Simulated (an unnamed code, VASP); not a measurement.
TaAg2F6 in VASP and in the unnamed code

```xyz
9
Lattice="0.0000 3.8836 3.8836 3.8836 0.0000 3.8836 3.8836 3.8836 0.0000" Properties=species:S:1:pos:R:3 pbc="T T T"
Ta    0.0000    0.0000    0.0000
Ag    1.9418    1.9418    1.9418
Ag    5.8255    5.8255    5.8255
F     1.9418    3.8836    3.8836
F     5.8255    3.8836    3.8836
F     3.8836    1.9418    3.8836
F     3.8836    5.8255    3.8836
F     3.8836    3.8836    1.9418
F     3.8836    3.8836    5.8255
```

Change from the starting cell: ordered vacancies on the cation sites of perovskite (Fm-3m, No. 225).

Alike in both runs: task relaxation of cell and atoms; functional PBE; k mesh 4 × 4 × 4; occupations gaussian, width 0.1 eV; no spin polarisation.

|  | VASP | unnamed code |
| --- | --- | --- |
| version | VASP 6.6.1 | unnamed code |
| potentials or method | VASP PAW PBE potentials, release 64 (Ta_pv, Ag, F), cutoff 600 eV | scalar-relativistic, plane waves, PAW |
| valence electrons in the cell | 75 | 93 |

|  | VASP | unnamed code | unnamed code less VASP |
| --- | --- | --- | --- |
| gap on the k mesh at the Fermi level, each at its own relaxed structure (eV) | none | none | - |
| relaxed volume (Å³/atom) | 17.66 | 18.16 | +0.498 |
| relaxed length of the cell vector where the two differ most in proportion (Å) | 6.080 | 6.137 | +0.0566 |

A gap of «none» marks a metal or a gap that the smearing closes. VASP's potentials hold 75 valence electrons a cell and the unnamed code's 93, so a difference there can come from the potentials and not from the codes.

Spin-orbit coupling is off throughout. Noted on VASP's run: the volume moved by over 15 %.

Time and hardware:

|  | VASP | unnamed code |
| --- | --- | --- |
| wall time | not given | 14 s |
| run on | 1 core | 1 thread |
| processor | Intel Xeon 6975P-C (Granite Rapids) | AMD EPYC 9B45 (Zen 5) |
| launch command | `mpirun -np 1 vasp_std > vasp.out` | `dft run input.yaml --threads 1 --pin off --max-ram 2048MiB --backend cpu --events-out ev --progress --plain --runs-dir out` |

Each run was timed once on a shared host, so it is rough. The unnamed code's time covers its whole relaxation, of 11 steps. The unnamed code was a development build. These times show the scale of the cost.
